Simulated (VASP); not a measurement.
Here is a VASP 6.6.1 calculation.

Contents of INCAR:

```
PREC     = Accurate       # precision mode
ENCUT    = 520            # plane-wave cutoff, eV
EDIFF    = 1E-6           # SCF threshold, eV
ISMEAR   = 0              # smearing method
SIGMA    = 0.03           # smearing width, eV
LREAL    = Auto         
LASPH    = True           # aspherical terms in the spheres
NELM     = 120            # most SCF steps
ALGO     = Normal         # electronic algorithm
ISIF     = 2              # what is computed and relaxed
LWAVE    = False          # write WAVECAR
LCHARG   = False          # write CHGCAR
GGA      = CA             # functional
NBANDS   = 147            # bands
GGA_COMPAT= False        
NELMDL   = -8
```

Contents of KPOINTS:

```
Automatic mesh
0
Gamma
  1 1 1
```

File POSCAR:

```
Si48H18O
1.0
    7.6805938572      7.6805938572      0.0000000000
   -7.6805938572      7.6805938572      0.0000000000
    0.0000000000      0.0000000000     23.4276500000
Si H O
48 18 1
Direct
    0.6989848700      0.2977523900      0.4075764900
    0.8205421500      0.6802193200      0.4100899100
    0.0624844000      0.9420530300      0.4088325600
    0.3051137500      0.1919378100      0.4305529900
    0.9668112700      0.5362498800      0.4408440100
    0.2173101100      0.7864152800      0.4247193800
    0.4594013600      0.0307600100      0.4441845200
    0.5517109400      0.4453366200      0.4172786200
    0.8801090100      0.3896763800      0.3770304500
    0.8776792600      0.8730208200      0.3748544000
    0.1355195200      0.1261134700      0.3751192900
    0.3754870400      0.3633863800      0.3771946700
    0.1154202600      0.6248787500      0.3783295300
    0.3750942100      0.8896763700      0.3763649600
    0.6048866300      0.1165440400      0.3793422600
    0.6275248300      0.6211161200      0.3752050100
    0.0009501600      0.2524053300      0.3226314600
    0.0065099000      0.7487253500      0.3134418500
    0.2505252600     -0.0017890100      0.3128880400
    0.4995113100      0.2483179600      0.3151077000
    0.2485032800      0.4981957500      0.3242723000
    0.4987443000      0.7541642800      0.3227185300
    0.7442086600      0.0016656800      0.3226683400
    0.7514870000      0.4983131000      0.3133553800
    0.8730994400      0.1263542800      0.2646273000
    0.8774429200      0.6253254700      0.2577824700
    0.1250561500      0.8766075500      0.2565986100
    0.3752458600      0.1245393000      0.2573007600
    0.1263583500      0.3749325000      0.2629629000
    0.3741978700      0.6249010900      0.2649495600
    0.6256965200      0.8736957800      0.2625420400
    0.6224080200      0.3746427400      0.2585588600
    0.7503175800      0.2494839000      0.2030199800
    0.7497850300      0.7507514600      0.2023391600
   -0.0035188900      0.0032845200      0.2028432200
    0.2490638000      0.2512289900      0.2022212200
    0.0026575000      0.4981022900      0.2022177300
    0.2518844700      0.7480110100      0.2027190700
    0.5017009400     -0.0023176000      0.2021211500
    0.4971941500      0.5022747200      0.2031738900
    0.8750000000      0.3750000000      0.1455075500
    0.8750000000      0.8750000000      0.1455075500
    0.1250000000      0.1250000000      0.1455075500
    0.3750000000      0.3750000000      0.1455075500
    0.1250000000      0.6250000000      0.1455075500
    0.3750000000      0.8750000000      0.1455075500
    0.6250000000      0.1250000000      0.1455075500
    0.6250000000      0.6250000000      0.1455075500
    0.9516281900      0.2983718100      0.1067115100
    0.7983718100      0.4516281900      0.1067115100
    0.9516281900      0.7983718100      0.1067115100
    0.7983718100      0.9516281900      0.1067115100
    0.2016281900      0.0483718100      0.1067115100
    0.0483718100      0.2016281900      0.1067115100
    0.4516281900      0.2983718100      0.1067115100
    0.2983718100      0.4516281900      0.1067115100
    0.2016281900      0.5483718100      0.1067115100
    0.0483718100      0.7016281900      0.1067115100
    0.4516281900      0.7983718100      0.1067115100
    0.2983718100      0.9516281900      0.1067115100
    0.7016281900      0.0483718100      0.1067115100
    0.5483718100      0.2016281900      0.1067115100
    0.7016281900      0.5483718100      0.1067115100
    0.5483718100      0.7016281900      0.1067115100
    0.3111221000      0.8098937900      0.5094203400
    0.2561951100      0.2348484600      0.4872466700
    0.2507671900      0.7542935600      0.4926920600
```

Potentials or basis: VASP PAW LDA potentials, release 64 (Si, H, O).

Command:

```console
$ cat potpaw_LDA.64/Si/POTCAR potpaw_LDA.64/H/POTCAR potpaw_LDA.64/O/POTCAR > POTCAR
$ mpirun -np 1 vasp_gam > vasp.out
```

**Question.** Estimate the largest force.

**Answer.** 0.714 eV/Å.

Forces on the atoms (eV/Å):
```
Si  -0.161 -0.014 -0.246
Si   0.192  0.004 -0.272
Si   0.170  0.014 -0.257
Si   0.096 -0.007 -0.177
Si  -0.157  0.008 -0.247
Si  -0.013 -0.042  0.248
Si  -0.103 -0.015 -0.182
Si   0.130 -0.008 -0.259
Si  -0.123 -0.041  0.029
Si   0.138 -0.004  0.008
Si   0.105 -0.056  0.012
Si   0.093  0.043  0.025
Si  -0.103  0.008  0.053
Si  -0.064 -0.038  0.055
Si  -0.089  0.068  0.019
Si   0.134  0.014  0.013
Si   0.006  0.005  0.003
Si  -0.058 -0.002  0.143
Si  -0.033 -0.064  0.096
Si   0.024  0.075  0.112
Si   0.001 -0.002 -0.001
Si  -0.004 -0.001 -0.001
Si   0.008 -0.002  0.001
Si  -0.013 -0.009  0.177
Si   0.000 -0.004 -0.010
Si  -0.001  0.011 -0.009
Si  -0.001  0.003  0.000
Si  -0.006 -0.011 -0.016
Si   0.002 -0.004 -0.002
Si   0.003  0.006 -0.010
Si  -0.005  0.004  0.002
Si   0.005 -0.002 -0.005
Si  -0.004 -0.003 -0.038
Si   0.006 -0.002 -0.047
Si   0.009  0.003 -0.044
Si   0.008  0.005 -0.044
Si  -0.008  0.001 -0.044
Si  -0.011  0.003 -0.041
Si  -0.006  0.000 -0.043
Si   0.006 -0.003 -0.042
Si   0.198 -0.010  0.231
Si  -0.257  0.020  0.159
Si  -0.284 -0.002  0.195
Si  -0.247  0.026  0.170
Si   0.268  0.044  0.120
Si   0.294 -0.052  0.120
Si   0.221  0.008  0.191
Si  -0.193 -0.036  0.258
H   -0.121 -0.017 -0.018
H    0.111  0.005  0.035
H   -0.106  0.040  0.045
H    0.117 -0.017 -0.028
H   -0.109 -0.037  0.047
H    0.128  0.006 -0.035
H   -0.110  0.025  0.037
H    0.146 -0.009 -0.029
H   -0.148  0.021 -0.037
H    0.112  0.005  0.036
H   -0.146 -0.019 -0.048
H    0.113 -0.008  0.037
H   -0.118  0.016 -0.034
H    0.111 -0.003  0.035
H   -0.109 -0.029  0.040
H    0.128  0.025 -0.007
H    0.028  0.267  0.166
H   -0.006  0.002  0.005
O   -0.193 -0.211 -0.654
```

Caveat: the k points lie up to 0.58 Å⁻¹ apart; there is no dipole correction, which matters where the two faces differ.

Time and hardware: the LDA single point behind this (67 atoms in its input) took 24 min of wall time on one MPI rank of virtual AMD Turin. The host was shared, so the time is rough.
